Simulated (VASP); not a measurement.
# ZnSe in VASP: notebook

ZnSe is run at these levels: PBE+D3(BJ); tasks: single point.

All numbers are computed with VASP 6.6.1; they aren't measurements. Logs are shortened: lines on timing, memory, paths and dates and some standing lists are left out, and cuts for length are marked.

### 1 The cell of the first run

The cell holds a slab with vacuum, 2 atoms: a = 4.268 Å, b = 4.268 Å, c = 28.000 Å, α = 90.00°, β = 90.00°, γ = 120.00°.

### 2 Single point, PBE+D3(BJ)

Input file INCAR:

```
PREC = Accurate
ENCUT = 400
EDIFF = 1E-6
ISMEAR = 0
SIGMA = 0.02
LREAL = False
LASPH = True
NELM = 120
ALGO = Normal
ISIF = 2
LWAVE = False
LCHARG = True
LDIPOL = True
IDIPOL = 3
DIPOL = 0.5 0.5 0.500
GGA = PE
IVDW = 12
LELF = True
LVHAR = True
LVACPOTAV = True
NBANDS = 16
GGA_COMPAT = False
NELMDL = -8
```

Input file KPOINTS:

```
Automatic mesh
0
Gamma
  9 9 1
```

Input file POSCAR:

```
ZnSe
1.0
    4.2680000000      0.0000000000      0.0000000000
   -2.1340000000      3.6961964233      0.0000000000
    0.0000000000      0.0000000000     28.0000000000
Zn Se
1 1
Direct
    0.3333333333      0.6666666667      0.5101964286
    0.6666666667      0.3333333333      0.4898035714
```

Potentials or basis: VASP PAW PBE potentials, release 64 (Zn, Se).

Run with:

```sh
> cat potpaw_PBE.64/Zn/POTCAR potpaw_PBE.64/Se/POTCAR > POTCAR
> mpirun -np 1 vasp_std > vasp.out
```

OUTCAR:

```text
PREC = Accurate
   ENCUT = 400
   EDIFF = 1E-6
   ISMEAR = 0
   LREAL = False
   LASPH = True
   NELM = 120
   ISIF = 2
   GGA = PE
   IVDW = 12
   NELMDL = -8
 IVDW          = 12

 ion  position               nearest neighbor table
   1  0.333  0.667  0.510-   2 2.53   2 2.53   2 2.53
   2  0.667  0.333  0.490-   1 2.53   1 2.53   1 2.53

  LATTYP: Found a hexagonal cell.
 ALAT       =     4.2680000000
 C/A-ratio  =     6.5604498594

  Lattice vectors:

 A1 = (   4.2680000000,   0.0000000000,   0.0000000000)
 A2 = (  -2.1340000000,   3.6961964233,   0.0000000000)
 A3 = (   0.0000000000,   0.0000000000,  28.0000000000)

Analysis of symmetry for initial positions (statically):
=====================================================================
 Subroutine PRICEL returns:
 Original cell was already a primitive cell.

 Routine SETGRP: Setting up the symmetry group for a
 hexagonal supercell.

 Subroutine GETGRP returns: Found  6 space group operations
 (whereof  6 operations were pure point group operations)
 out of a pool of 24 trial point group operations.

The static configuration has the point symmetry C_3v.

Analysis of symmetry for dynamics (positions and initial velocities):
=====================================================================
 Subroutine PRICEL returns:
 Original cell was already a primitive cell.

 Routine SETGRP: Setting up the symmetry group for a
 hexagonal supercell.

 Subroutine GETGRP returns: Found  6 space group operations
 (whereof  6 operations were pure point group operations)
 out of a pool of 24 trial point group operations.

The dynamic configuration has the point symmetry C_3v.

 Subroutine INISYM returns: Found  6 space group operations
 (whereof  6 operations are pure point group operations),
 and found     1 'primitive' translations

----------------------------------------------------------------------------------------

                                     Primitive cell

  volume of cell :     441.7103

  direct lattice vectors                    reciprocal lattice vectors
     4.268000000  0.000000000  0.000000000     0.234301781  0.135274196  0.000000000
    -2.134000000  3.696196423  0.000000000     0.000000000  0.270548392  0.000000000
     0.000000000  0.000000000 28.000000000     0.000000000  0.000000000  0.035714286

  length of vectors
     4.268000000  4.268000000 28.000000000     0.270548392  0.270548392  0.035714286

  position of ions in fractional coordinates (direct lattice)
     0.333333333  0.666666667  0.510196429
     0.666666667  0.333333333  0.489803571

  ion indices of the primitive-cell ions
   primitive index   ion index
                 1           1
                 2           2

----------------------------------------------------------------------------------------

 KPOINTS: Automatic mesh

Automatic generation of k-mesh.
 Grid dimensions read from file:
 generate k-points for:    9    9    1

 Generating k-lattice:

  Cartesian coordinates                     Fractional coordinates (reciprocal lattice)
     0.026033531  0.015030466  0.000000000     0.111111111  0.000000000  0.000000000
     0.000000000  0.030060932  0.000000000     0.000000000  0.111111111  0.000000000
     0.000000000  0.000000000  0.035714286     0.000000000  0.000000000  1.000000000

  Length of vectors
     0.030060932  0.030060932  0.035714286

  Shift w.r.t. Gamma in fractional coordinates (k-lattice)
     0.000000000  0.000000000  0.000000000

 Subroutine IBZKPT returns following result:
 ===========================================

 Found     12 irreducible k-points:

 Following reciprocal coordinates:
            Coordinates               Weight
  0.000000  0.000000  0.000000      1.000000
  0.111111  0.000000  0.000000      6.000000
  0.222222  0.000000  0.000000      6.000000
  0.333333  0.000000  0.000000      6.000000
  0.444444  0.000000  0.000000      6.000000
  0.111111  0.111111  0.000000      6.000000
  0.222222  0.111111  0.000000     12.000000
  0.333333  0.111111  0.000000     12.000000
  0.444444  0.111111  0.000000      6.000000
  0.222222  0.222222  0.000000      6.000000
  0.333333  0.222222  0.000000     12.000000
  0.333333  0.333333  0.000000      2.000000
   k-points           NKPTS =     12   k-points in BZ     NKDIM =     12   number of bands    NBANDS=     16
   number of dos      NEDOS =    301   number of ions     NIONS =      2
   total plane-waves  NPLWV = 150528
   dimension x,y,z NGX =    28 NGY =   28 NGZ =  192
   dimension x,y,z NGXF=    56 NGYF=   56 NGZF=  384
   ions per type =               1   1
   NGX,Y,Z   is equivalent  to a cutoff of  10.91, 10.91, 11.40 a.u.
   NGXF,Y,Z  is equivalent  to a cutoff of  21.81, 21.81, 22.80 a.u.
 SYSTEM =  unknown system
   PREC   = accura    normal or accurate (medium, high low for compatibility)
   ISTART =      0    job   : 0-new  1-cont  2-samecut
   ICHARG =      2    charge: 1-file 2-atom 10-const
   ISPIN  =      1    spin polarized calculation?
   LNONCOLLINEAR =      F non collinear calculations
   LSORBIT =      F    spin-orbit coupling
   LASPH  =      T    aspherical Exc in radial PAW
   ENCUT  =  400.0 eV  29.40 Ry    5.42 a.u.   6.96  6.96 45.66*2*pi/ulx,y,z
   NELM   =    120;   NELMIN=  2; NELMDL= -8     # of ELM steps
   EDIFF  = 0.1E-05   stopping-criterion for ELM
   LREAL  =      F    real-space projection
   EDIFFG = 0.1E-04   stopping-criterion for IOM
   NSW    =      0    number of steps for IOM
   IBRION =     -1    ionic relax: 0-MD 1-quasi-New 2-CG
   NFREE  =      0    steps in history (QN), initial steepest desc. (CG)
   ISIF   =      2    stress and relaxation
   ISYM   =      2    0-nonsym 1-usesym 2-fastsym
   POTIM  = 0.5000    time-step for ionic-motion
   TEBEG  =    0.0;   TEEND  =   0.0 temperature during run
   PSTRESS=    0.0 pullay stress
   NELECT =      18.0000    total number of electrons
   NUPDOWN=      -1.0000    fix difference up-down
   EMIN   =  10.00;   EMAX   =-10.00  energy-range for DOS
   EFERMI =   0.00;   METHOD = LEGACY
   ISMEAR =     0;   SIGMA  =   0.02  broadening in eV -4-tet -1-fermi 0-gaus
   EFERMI_NEDOS =   21; number of points for ismear=-14 and -15
   IALGO  =     38    algorithm
   IMIX   =      4    mixing-type and parameters
     AMIX     =   0.40;   BMIX     =  1.00
     AMIX_MAG =   1.60;   BMIX_MAG =  1.00
  volume/ion in A,a.u.               =     220.86      1490.40
  Fermi-wavevector in a.u.,A,eV,Ry     =   0.563361  1.064597  4.318152  0.317375
  Thomas-Fermi vector in A             =   1.600469
   LORBIT       =      0    0 simple, 1 ext, 2 COOP (PROOUT), +10 PAW based schemes
   GGA     = PE    functional components
   LHFCALC =     F    Hartree Fock is set to
   AEXX    =    0.0000 exact exchange contribution
   IVDW    =    12    specifies the selected vdW correction
   LEPSILON=     F    determine dielectric tensor
   LRPA    =     F    only Hartree local field effects (RPA)
 non-spin polarized calculation
 Gauss-broadening in eV      SIGMA  =   0.02
  energy-cutoff  :      400.00
  volume of cell :      441.71
 maximum number of plane-waves:      8073
 NGX is ok and might be reduce to    28
   NGX = 13   NGY = 13   NGZ = 91

 dipolmoment           0.000000      0.000000      0.000004 electrons x Angstroem

 number of electron      18.0000002 magnetization

 dipolmoment           0.000000      0.000000     -0.097142 electrons x Angstroem

 Free energy of the ion-electron system (eV)
  ---------------------------------------------------
  ext. energy  EPLUGINS =         0.00000000
  ---------------------------------------------------
  free energy    TOTEN  =        -5.32999256 eV

  energy without entropy =       -5.32999256  energy(sigma->0) =       -5.32999256

 E-fermi :  -5.0390     XC(G=0):  -1.4589

 val. band max:       -5.1329810156   @ k =   0.0000   0.0000   0.0000
 cond. band min:      -3.6259281703   @ k =   0.0000   0.0000   0.0000
 fundamental gap:      1.5070528453
 Fermi energy:        -5.0390169328

 k-point     1 :       0.0000    0.0000    0.0000
  band No.  band energies     occupation
      1     -16.7050      2.00000
      2     -11.0454      2.00000
      3     -11.0454      2.00000
      4     -10.8597      2.00000
      5     -10.8431      2.00000
      6     -10.8431      2.00000
[... 8 lines left out ...]
     15       1.3658      0.00000
     16       1.3658      0.00000

 k-point     2 :       0.1111    0.0000    0.0000
  band No.  band energies     occupation
      1     -16.6623      2.00000
      2     -11.0433      2.00000
      3     -11.0325      2.00000
      4     -10.8560      2.00000
      5     -10.8420      2.00000
      6     -10.8411      2.00000
[... 8 lines left out ...]
     15       1.2434      0.00000
     16       1.6245      0.00000

 k-point     3 :       0.2222    0.0000    0.0000
  band No.  band energies     occupation
      1     -16.5501      2.00000
      2     -11.0298      2.00000
      3     -11.0004      2.00000
      4     -10.8637      2.00000
      5     -10.8373      2.00000
      6     -10.8148      2.00000
[... 8 lines left out ...]
     15       1.5891      0.00000
     16       2.0136      0.00000

 k-point     4 :       0.3333    0.0000    0.0000
  band No.  band energies     occupation
      1     -16.4149      2.00000
      2     -11.0017      2.00000
      3     -10.9672      2.00000
      4     -10.8726      2.00000
      5     -10.8263      2.00000
      6     -10.7634      2.00000
[... 8 lines left out ...]
     15       2.3716      0.00000
     16       2.6349      0.00000
[... 96 lines left out ...]
 k-point    10 :       0.2222    0.2222    0.0000
  band No.  band energies     occupation
      1     -16.3539      2.00000
      2     -10.9889      2.00000
      3     -10.9522      2.00000
      4     -10.8757      2.00000
      5     -10.8266      2.00000
      6     -10.7206      2.00000
[... 8 lines left out ...]
     15       2.3210      0.00000
     16       2.7379      0.00000

 k-point    11 :       0.3333    0.2222    0.0000
  band No.  band energies     occupation
      1     -16.2819      2.00000
      2     -10.9658      2.00000
      3     -10.9444      2.00000
      4     -10.8783      2.00000
      5     -10.8215      2.00000
      6     -10.6535      2.00000
[... 8 lines left out ...]
     15       3.0204      0.00000
     16       3.3196      0.00000

 k-point    12 :       0.3333    0.3333    0.0000
  band No.  band energies     occupation
      1     -16.2570      2.00000
      2     -10.9549      2.00000
      3     -10.9431      2.00000
      4     -10.8808      2.00000
      5     -10.8226      2.00000
      6     -10.6229      2.00000
[... 8 lines left out ...]
     15       3.4892      0.00000
     16       3.6102      0.00000

------------------------ aborting loop because EDIFF is reached ----------------------------------------

 Edisp (eV)   -0.23922

 E8    (eV) :    -0.1065

  FORCE on cell =-STRESS in cart. coord.  units (eV):
  Direction    XX          YY          ZZ          XY          YZ          ZX
  --------------------------------------------------------------------------------------
  -------------------------------------------------------------------------------------
  Total      -3.20570    -3.20570    -0.42774     0.00000     0.00000     0.00000
  in kB     -11.62776   -11.62776    -1.55150     0.00000     0.00000     0.00000
  external pressure =       -8.27 kB  Pullay stress =        0.00 kB

 VOLUME and BASIS-vectors are now :
 -----------------------------------------------------------------------------
  energy-cutoff  :      400.00
  volume of cell :      441.71
      direct lattice vectors                 reciprocal lattice vectors
     4.268000000  0.000000000  0.000000000     0.234301781  0.135274196  0.000000000
    -2.134000000  3.696196423  0.000000000     0.000000000  0.270548392  0.000000000
     0.000000000  0.000000000 28.000000000     0.000000000  0.000000000  0.035714286

 POSITION                                       TOTAL-FORCE (eV/Angst)
 -----------------------------------------------------------------------------------
     -0.00000      2.46413     14.28550         0.000000     -0.000000     -0.628150
      2.13400      1.23207     13.71450        -0.000000      0.000000      0.628150
 -----------------------------------------------------------------------------------
    total drift:                                0.000003     -0.000001      0.000755

  FREE ENERGIE OF THE ION-ELECTRON SYSTEM (eV)
  ---------------------------------------------------
  free  energy   TOTEN  =        -5.5692173966 eV

  energy  without entropy=       -5.5692173966  energy(sigma->0) =       -5.56921740

 vacuum level on the upper side and lower side of the slab         0.157         1.271
```

Run time: 2.5 min. Hardware: 1 thread of Intel Xeon 8259CL, shared host; peak memory 0.41 GiB.

What came out:

| Item | Value |
| --- | --- |
| Free energy | -5.5692 eV |
| Largest force | 0.628 eV/Å |
| Band gap on the k mesh | 1.51 eV |
| Dispersion energy per atom | -0.120 eV |

Forces in eV/Å, atoms in the order of the input:
```
Zn   0.000  0.000 -0.628
Se   0.000  0.000  0.628
```

Levels at points of the mesh, in eV from the valence-band top:
```tsv
k point	band 7	band 8	band 9	band 10	band 11	band 12
(0.00, 0.00, 0.00)	-1.42	0.00	0.00	1.51	4.41	5.45
```

### 3 Single point, PBE+D3(BJ)

Input file INCAR:

```
SYSTEM = ZnSe
PREC = Accurate
ENCUT = 400
EDIFF = 1E-6
ISMEAR = 0
SIGMA = 0.02
LREAL = .False.
LASPH = .True.
NELM = 120
ALGO = Normal
ISIF = 2
LWAVE = .False.
LCHARG = .True.
LDIPOL = .True.
IDIPOL = 3
DIPOL = 0.5 0.5 0.500
GGA = PE
IVDW = 12
LELF = .True.
LVHAR = .True.
LVACPOTAV = .True.
NBANDS = 16
GGA_COMPAT = .False.
NELMDL = -8
```

Input file KPOINTS:

```
Automatic mesh
0
Gamma
  9 9 1
  0 0 0
```

Input file POSCAR:

```
ZnSe
1.0
    4.2680000000      0.0000000000      0.0000000000
   -2.1340000000      3.6961964233      0.0000000000
    0.0000000000      0.0000000000     28.0000000000
Zn Se
1 1
Direct
    0.3333333333      0.6666666667      0.5153035714
    0.6666666667      0.3333333333      0.4846964286
```

Potentials or basis: VASP PAW PBE potentials, release 64 (Zn, Se).

Run with:

```sh
> cat potpaw_PBE.64/Zn/POTCAR potpaw_PBE.64/Se/POTCAR > POTCAR
> mpirun -np 1 vasp_std > vasp.out
```

It took 2.8 min on 1 thread of Intel Xeon 8259CL, shared host; peak memory 0.41 GiB.

Results (log left out):

| Quantity | Value |
| --- | --- |
| Free energy | -5.2842 eV |
| Largest force | 1.393 eV/Å |
| Band gap on the k mesh | 1.50 eV |
| Dispersion energy per atom | -0.119 eV |

Forces on the atoms (eV/Å):
```
Zn   0.000  0.000 -1.393
Se   0.000  0.000  1.393
```

Levels at points of the mesh, in eV from the valence-band top:
| k point | band 7 | band 8 | band 9 | band 10 | band 11 | band 12 |
| --- | --- | --- | --- | --- | --- | --- |
| (0.00, 0.00, 0.00) | -1.96 | 0.00 | 0.00 | 1.50 | 3.70 | 4.81 |
